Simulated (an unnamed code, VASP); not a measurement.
## One calculation of Li, two programs

```xyz
4
Lattice="3.0344 0.0000 0.0000 -1.5172 2.6279 0.0000 0.0000 0.0000 10.2162" Properties=species:S:1:pos:R:3 pbc="T T T"
Li    0.0000    0.0000    0.0000
Li    0.0000    1.7519    2.5541
Li    0.0000    0.0000    5.1081
Li    1.5172    0.8760    7.6622
```

Alike in both runs: task single point; functional PBE; k mesh 6 × 6 × 2; occupations gaussian, width 0.1 eV; no spin polarisation.

|  | VASP | unnamed code |
| --- | --- | --- |
| version | VASP 6.6.1 | unnamed code |
| potentials or method | VASP PAW PBE potentials, release 64 (Li_sv) | scalar-relativistic, plane waves, PAW |
| plane-wave cutoff (eV) | 750 | 420 |
| valence electrons in the cell | 12 | 12 |

|  | VASP | unnamed code | unnamed code less VASP |
| --- | --- | --- | --- |
| gap on the k mesh at the Fermi level (eV) | none | none | - |
| pressure (GPa) | -0.2 | -0.1 | +0.13 |
| traceless stress, the component that is largest in VASP (GPa) | -1.68 | -1.68 | 0.000 |

A gap of «none» marks a metal or a gap that the smearing closes. With one functional, cell and mesh, what is left measures potentials, basis and numerics.

The k mesh is coarse, so the values compare programs but aren't converged.

How long it took:

|  | VASP | unnamed code |
| --- | --- | --- |
| wall time | not given | 1.6 s |
| run on | 1 core | 1 thread |
| processor | Intel Xeon 8259CL | not recorded |
| launch command | `mpirun -np 1 vasp_std > vasp.out` | `dft run input.yaml --threads 1 --pin off --max-ram 1331MiB --backend cpu --events-out ev --progress --plain --runs-dir out` |

Each time is that of a single run on a shared host, so it is rough. A time includes anything else that the run computed. The unnamed code was a development build.
